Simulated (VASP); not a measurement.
Runs of VASP 6.6.1 on ZrB2. The structure is that of space group P6/mmm (No. 191), or close to it. The cells are those of the table. 

```csv
cell,gap on the mesh (eV),pressure (GPa)
"a = 3.260, b = 3.260, c = 3.520 Å, angles 90.0, 90.0, 120.0°, 3 atoms",none,-19.4
"a = 3.165, b = 3.165, c = 3.626 Å, angles 90.0, 90.0, 120.0°, 3 atoms",none,-12.8
"a = 3.165, b = 3.165, c = 3.414 Å, angles 90.0, 90.0, 120.0°, 3 atoms",none,(b)
"a = 3.228, b = 3.228, c = 3.520 Å, angles 90.0, 90.0, 120.0°, 3 atoms",none,-15.6
"a = 3.165, b = 3.165, c = 3.485 Å, angles 90.0, 90.0, 120.0°, 3 atoms",none,-4.5
"a = 3.070, b = 3.070, c = 3.520 Å, angles 90.0, 90.0, 120.0°, 3 atoms",none,(a)
"a = 3.165, b = 3.165, c = 3.555 Å, angles 90.0, 90.0, 120.0°, 3 atoms",none,-8.9
```

Alike in all rows: task electric field gradients; level LDA; potentials or basis VASP PAW LDA potentials, release 64 (Zr_sv, B); no spin polarisation; k mesh 12 × 12 × 9; cutoff (eV) 420; smearing fermi-dirac 0.05 eV.

Problem. Fill in the values left out.

Solution. (a) 9.8; (b) 0.5.

Caveats: the stress differs along the axes, from -18 to -10 GPa (at least some runs); the cell stands under tension (at least some runs); the stress differs along the axes, from -23 to -12 GPa (at least some runs); the stress differs along the axes, from -3 to 8 GPa (at least some runs); the stress differs along the axes, from 2 to 14 GPa (at least some runs).

A k mesh can miss the band edges, and the runs leave out spin-orbit coupling on Zr.

A gap of «none» marks levels without a gap at the run's occupations.

Cost: 7 timed runs behind this (inputs of 3 atoms) needed 17 to 28 s of wall time each (median 23 s), on one MPI rank of Intel Xeon (Emerald Rapids) or Intel Xeon 8481C. Launch command: `mpirun -np 1 vasp_std > vasp.out`. The hosts were shared with other jobs.
